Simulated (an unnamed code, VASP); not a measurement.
Nb in VASP and in the unnamed code

```
CELL_PARAMETERS angstrom
-1.62347 1.62347 1.62347
1.62347 -1.62347 1.62347
1.62347 1.62347 -1.62347
ATOMIC_POSITIONS crystal
Nb 0.00000 0.00000 0.00000
```

Alike in both runs: functional LDA; k mesh 16 × 16 × 16; occupations gaussian, width 0.1 eV; no spin polarisation.

The unnamed code relaxed the structure, and its values are those at the end. VASP's run is a single point on that final structure, the one shown.

|  | VASP | unnamed code |
| --- | --- | --- |
| version | VASP 6.6.1 | unnamed code |
| potentials or method | VASP PAW LDA potentials, release 64 (Nb_sv), cutoff 520 eV | scalar-relativistic, plane waves, PAW |
| valence electrons in the cell | 13 | 13 |

The unnamed code gave:

- gap on the k mesh at the Fermi level (eV): none
- pressure (GPa): 0.0

**Question.** Estimate VASP's values.

**Answer.** gap on the k mesh at the Fermi level (eV): none; pressure (GPa): -0.2.

LDA's correlation is that of Perdew and Zunger in VASP and of Perdew and Wang (1992) in the unnamed code. A gap of «none» marks a metal or a gap that the smearing closes.

Time and hardware:

|  | VASP | unnamed code |
| --- | --- | --- |
| wall time | not given | 2.7 s |
| run on | 1 core | 4 threads |
| processor | Intel Xeon 8259CL | Arm Neoverse V1 |
| launch command | `mpirun -np 1 vasp_std > vasp.out` | `dft run input.yaml --threads 4 --pin off --max-ram 10240MiB --backend cpu --events-out ev --progress --plain --runs-dir out` |

Each time is that of a single run on a shared host, so it is rough. The unnamed code's time covers its whole relaxation, of 5 steps. The unnamed code was a development build. These times show the scale of the cost.
